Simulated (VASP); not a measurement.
Here is a VASP 6.6.1 calculation.

The input INCAR:

```
SYSTEM = Si3C4
ALGO = Normal
EDIFF = 1E-6
ENCUT = 600
GGA = PE
GGA_COMPAT = .FALSE.
ISIF = 2
ISMEAR = 0
LASPH = .TRUE.
LCHARG = .FALSE.
LREAL = .FALSE.
LWAVE = .FALSE.
NBANDS = 23
NELM = 120
PREC = Accurate
SIGMA = 0.2
```

KPOINTS

```
k-points
0
G
  4 4 3
  0 0 0
```

Contents of POSCAR:

```
Si3C4
1.0
    4.7847158310      0.0000000000      0.0000000000
    0.0000000000      4.7847158310      0.0000000000
    0.0000000000      0.0000000000      4.8303578291
Si C
3 4
Direct
    0.0000000000      0.5000000000      0.0000000000
    0.5000000000      0.0000000000      0.0000000000
    0.5000000000      0.5000000000      0.0000000000
    0.0000000000      0.5000000000      0.6295025577
    0.5000000000      0.0000000000      0.6295025577
    0.0000000000      0.5000000000      0.3704974423
    0.5000000000      0.0000000000      0.3704974423
```

Potentials or basis: VASP PAW PBE potentials, release 64 (Si, C).

Command:

```sh
$ cat potpaw_PBE.64/Si/POTCAR potpaw_PBE.64/C/POTCAR > POTCAR
$ mpirun -np 1 vasp_std > vasp.out
```

Problem. Estimate the band gap on the k mesh.

Solution. Zero (bands 14 and 15 overlap by 1.32 eV).

Problem. Predict the pressure.

Solution. 0.1 GPa.

Forces in eV/Å, atoms in the order of the input:
```
Si   0.000  0.000  0.000
Si   0.000  0.000  0.000
Si   0.000  0.000  0.000
C    0.000  0.000  0.096
C    0.000  0.000  0.096
C    0.000  0.000 -0.096
C    0.000  0.000 -0.096
```

Caveat: the k points lie up to 0.43 Å⁻¹ apart, too coarse for converged energies and pressures of a metal.

Timing: the PBE single point behind this (7 atoms in its input) needed 21 s on one MPI rank of Intel Xeon 8481C. The host was shared with other jobs, which can slow a run.
